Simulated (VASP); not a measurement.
Write the native input for VASP 6.6.1 that does the following.

- Task: single point
- Functional: r2SCAN
- Potentials or basis: VASP PAW PBE potentials, release 64 (Ga_d, As)
- Cutoff: 550 eV
- k mesh: 2 × 2 × 3
- Occupations: fermi-dirac, width 0.1 eV
- Spin: no spin polarisation
- Dipole correction: no
- Further INCAR settings: LREAL = Auto; ALGO = Normal; EDIFF = 1e-06; NBANDS = 186

GaAs:

```
CELL_PARAMETERS angstrom
0.00000 8.62527 8.62527
8.62527 0.00000 8.62527
5.75018 5.75018 0.00000
ATOMIC_POSITIONS crystal
Ga 0.00767 0.99783 0.00194
Ga 0.99864 0.99754 0.49471
Ga 0.99703 0.33472 0.99731
Ga 0.99756 0.33421 0.50113
Ga 0.99496 0.67140 0.99378
Ga 0.99919 0.66825 0.48212
Ga 0.33793 0.99637 0.99895
Ga 0.32773 0.00734 0.50283
Ga 0.32942 0.33430 0.98883
Ga 0.32921 0.33873 0.50442
Ga 0.33271 0.66293 0.00077
Ga 0.33550 0.66525 0.50359
Ga 0.66271 0.99989 0.99620
Ga 0.65904 0.99943 0.49861
Ga 0.66845 0.33216 0.99994
Ga 0.66765 0.33996 0.50470
Ga 0.66833 0.67322 0.99308
Ga 0.66898 0.67099 0.51061
As 0.08381 0.08607 0.11810
As 0.08057 0.08165 0.62359
As 0.07285 0.42057 0.12307
As 0.08351 0.41386 0.62594
As 0.08266 0.75006 0.12608
As 0.08257 0.74905 0.62223
As 0.40956 0.08380 0.11634
As 0.41621 0.08346 0.61721
As 0.41713 0.41048 0.12495
As 0.41452 0.40995 0.62043
As 0.41953 0.74938 0.12218
As 0.41518 0.75495 0.62296
As 0.74645 0.08249 0.12811
As 0.74909 0.08559 0.61785
As 0.74886 0.41517 0.12178
As 0.75247 0.41816 0.62207
As 0.75243 0.75305 0.12593
As 0.75406 0.75523 0.62626
```

The input as run:

POSCAR

```
GaAs
1.0
    0.0000000000      8.6252730000      8.6252730000
    8.6252730000      0.0000000000      8.6252730000
    5.7501820000      5.7501820000      0.0000000000
Ga As
18 18
Direct
    0.0076670000     -0.0021740000      0.0019420000
   -0.0013600000     -0.0024640000      0.4947140000
   -0.0029730000      0.3347170000     -0.0026930000
   -0.0024380000      0.3342130000      0.5011310000
   -0.0050420000      0.6714000000     -0.0062250000
   -0.0008090000      0.6682500000      0.4821210000
    0.3379260000     -0.0036290000     -0.0010480000
    0.3277310000      0.0073370000      0.5028330000
    0.3294200000      0.3343010000     -0.0111690000
    0.3292070000      0.3387270000      0.5044180000
    0.3327120000      0.6629310000      0.0007680000
    0.3355030000      0.6652500000      0.5035940000
    0.6627080000     -0.0001060000     -0.0038030000
    0.6590390000     -0.0005710000      0.4986080000
    0.6684540000      0.3321610000     -0.0000560000
    0.6676470000      0.3399550000      0.5046960000
    0.6683280000      0.6732200000     -0.0069160000
    0.6689770000      0.6709890000      0.5106090000
    0.0838140000      0.0860720000      0.1181030000
    0.0805660000      0.0816530000      0.6235890000
    0.0728470000      0.4205710000      0.1230720000
    0.0835060000      0.4138650000      0.6259420000
    0.0826560000      0.7500630000      0.1260770000
    0.0825670000      0.7490510000      0.6222280000
    0.4095600000      0.0838020000      0.1163420000
    0.4162060000      0.0834640000      0.6172070000
    0.4171340000      0.4104780000      0.1249510000
    0.4145180000      0.4099480000      0.6204340000
    0.4195270000      0.7493840000      0.1221830000
    0.4151750000      0.7549490000      0.6229620000
    0.7464450000      0.0824850000      0.1281070000
    0.7490920000      0.0855920000      0.6178470000
    0.7488590000      0.4151660000      0.1217800000
    0.7524680000      0.4181600000      0.6220720000
    0.7524260000      0.7530490000      0.1259280000
    0.7540580000      0.7552350000      0.6262610000
```

INCAR.step1

```
SYSTEM = GaAs
PREC = Accurate
ENCUT = 550
ISMEAR = -1
SIGMA = 0.1
LREAL = Auto
LASPH = .TRUE.
NELM = 120
NBANDS = 186
GGA = PE
ALGO = Normal
EDIFF = 1E-5
LWAVE = .TRUE.
LCHARG = .FALSE.
GGA_COMPAT = .FALSE.
KPAR = 4
```

INCAR.step2

```
SYSTEM = GaAs
PREC = Accurate
ENCUT = 550
EDIFF = 1E-6
ISMEAR = -1
SIGMA = 0.1
LREAL = Auto
LASPH = .TRUE.
NELM = 120
ALGO = Normal
ISIF = 2
LWAVE = .FALSE.
LCHARG = .FALSE.
METAGGA = R2SCAN
LMIXTAU = .TRUE.
NBANDS = 186
ISTART = 1
GGA_COMPAT = .FALSE.
KPAR = 4
```

KPOINTS

```
regular mesh
0
G
  2 2 3
  0 0 0
```

Potentials or basis: VASP PAW PBE potentials, release 64 (Ga_d, As).

Command:

```sh
$ cat potpaw_PBE.64/Ga_d/POTCAR potpaw_PBE.64/As/POTCAR > POTCAR
$ cp INCAR.step1 INCAR
$ mpirun -np 4 vasp_std > vasp.out
$ cp INCAR.step2 INCAR
$ mpirun -np 4 vasp_std > vasp.out
```

Results of the run:

| Property | Result |
| --- | --- |
| Pressure | -2.6 GPa |
| Largest force | 1.754 eV/Å |
| Band gap on the k mesh | 0.52 eV |

Caveat: semilocal functionals underestimate gaps, and a narrow one can read as zero; the PAW data sets were made with another functional, which shifts forces and pressure a little.

Run time: 83 min on 4 MPI ranks on Intel(R) Xeon(R) 6975P-C (Granite Rapids), on a shared host, peak memory 1.9 GiB a rank.
